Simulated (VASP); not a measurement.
Hf2GaCNO2 (an interface model): single point with revPBE+D3(BJ)

The system is Hf2GaCNO2 (an interface model).

```
CELL_PARAMETERS angstrom
3.23911 0.00000 0.00000
-1.61955 2.80515 0.00000
0.00000 0.00000 22.78000
ATOMIC_POSITIONS crystal
Ga 0.33333 0.66667 0.33356
N 0.66667 0.33333 0.33355
O 0.00000 0.00000 0.46599
O 0.33333 0.66667 0.67115
Hf 0.33333 0.66667 0.50793
Hf 0.00000 0.00000 0.62903
C 0.66667 0.33333 0.56845
```

```
Program                : VASP 6.6.1
Task                   : single point
Functional             : revPBE
Dispersion             : D3(BJ)
Potentials or basis    : VASP PAW PBE potentials, release 64 (Ga_d, N, O, Hf_pv, C)
Cutoff                 : 520 eV
k mesh                 : 12 × 12 × 1
Occupations            : gaussian, width 0.04 eV
Spin                   : no spin polarisation
Dipole correction      : yes
Further INCAR settings : ALGO = Normal; EDIFF = 1e-06; NBANDS = 36; NELMDL = -8
```

| Item | Value |
| --- | --- |
| Largest force | 0.185 eV/Å |
| Band gap on the k mesh | 0.75 eV (least direct gap 1.08 eV) |
| Dispersion energy per atom | -0.362 eV |

Forces on the atoms (eV/Å):
```
Ga   0.000  0.000 -0.003
N    0.000  0.000  0.000
O    0.000  0.000  0.185
O    0.000  0.000 -0.184
Hf   0.000  0.000 -0.088
Hf   0.000  0.000  0.087
C    0.000  0.000  0.002
```

Levels at points of the mesh, in eV from the valence-band top:
| k point | band 23 | band 24 | band 25 | band 26 | band 27 | band 28 | band 29 | band 30 | band 31 | band 32 |
| --- | --- | --- | --- | --- | --- | --- | --- | --- | --- | --- |
| (0.00, 0.00, 0.00) | -1.51 | -0.35 | -0.35 | -0.21 | -0.21 | 2.16 | 2.16 | 2.18 | 2.46 | 3.82 |
| (0.50, 0.00, 0.00) | -3.33 | -2.06 | -1.75 | -1.30 | -0.33 | 0.75 | 3.29 | 4.42 | 4.87 | 5.02 |

Wall time 5 min on 1 thread of Intel Xeon 8481C, on a shared host, peak memory 0.43 GiB.

Caveat: semilocal functionals underestimate gaps, and a narrow one can read as zero; the PAW data sets were made with another functional, which shifts forces and pressure a little; spin-orbit coupling is left out, which moves the levels of the heavy elements.
